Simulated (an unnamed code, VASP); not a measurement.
**One calculation of ScAl, two programs**

The input INCAR:

```
PREC     = Accurate       # precision mode
ENCUT    = 600            # plane-wave cutoff, eV
EDIFF    = 1E-7           # SCF threshold, eV
ISMEAR   = 0              # smearing method
SIGMA    = 0.1            # smearing width, eV
LREAL    = False          # projectors in reciprocal space
LASPH    = True           # aspherical terms in the spheres
NELM     = 80             # most SCF steps
ALGO     = Normal         # electronic algorithm
ISIF     = 3              # what is computed and relaxed
LWAVE    = False          # write WAVECAR
LCHARG   = False          # write CHGCAR
GGA      = CA             # functional
IBRION   = 2              # ionic algorithm
NSW      = 100            # ionic steps
EDIFFG   = -0.005         # ionic threshold
```

KPOINTS

```
Automatic mesh
0
Gamma
  12 12 12
```

Contents of POSCAR:

```
ScAl
1.0
    3.3703489700      0.0000000000      0.0000000000
    0.0000000000      3.3703489700      0.0000000000
    0.0000000000      0.0000000000      3.3703489700
Sc Al
1 1
Direct
    0.5000000000      0.5000000000      0.5000000000
    0.0000000000      0.0000000000      0.0000000000
```

Input for the unnamed code:

```yaml
crystal:
  lattice:
    - [3.37034897, 0.0, 0.0]
    - [0.0, 3.37034897, 0.0]
    - [0.0, 0.0, 3.37034897]
  atoms:
    - { symbol: Sc, position: [0.5, 0.5, 0.5] }
    - { symbol: Al, position: [0.0, 0.0, 0.0] }
basis:
  ecutwfc: 420
kpoints:
  mp_grid: { grid: [12, 12, 12] }
hamiltonian:
  xc: lda
scf:
  occupations: { method: gaussian, width: 0.1 }
output:
  forces: true
  stress: true
  eigenvalues: true
  write_density: true
  write_potential: true
  elf: true
  volumetric_format: npy
relax:
  adjacent_minimum: "off"
  f_tol: 0.005
  max_steps: 80
  cell: { stress_tol: 0.05 }
```

Alike in both runs: task relaxation of cell and atoms; functional LDA; k mesh 12 × 12 × 12; occupations gaussian, width 0.1 eV; no spin polarisation.

|  | VASP | unnamed code |
| --- | --- | --- |
| version | VASP 6.6.1 | unnamed code |
| potentials or method | VASP PAW LDA potentials, release 64 (Sc_sv, Al) | scalar-relativistic, plane waves, PAW |
| plane-wave cutoff (eV) | 600 | 420 |
| valence electrons in the cell | 14 | 14 |

```tsv
	VASP	unnamed code	unnamed code less VASP
gap on the k mesh at the Fermi level, each at its own relaxed structure (eV)	none	none	-
relaxed volume (Å³/atom)	18.13	18.09	-0.039
relaxed length of the cell vector where the two differ most in proportion (Å)	3.310	3.308	-0.0024
```

LDA's correlation is that of Perdew and Zunger in VASP and of Perdew and Wang (1992) in the unnamed code. A gap of «none» marks a metal or a gap that the smearing closes.

How long it took:

- unnamed code: 12 s of wall time on 1 thread of an Intel Xeon Platinum 8375C (Ice Lake), started by `dft run input.yaml --threads 1 --pin off --max-ram 3072MiB --backend cpu --events-out ev --progress --plain --runs-dir out`.

Each run was timed once on a host shared with other jobs, which can slow it. The unnamed code's time covers its whole relaxation, of 5 steps. The unnamed code was a development build.
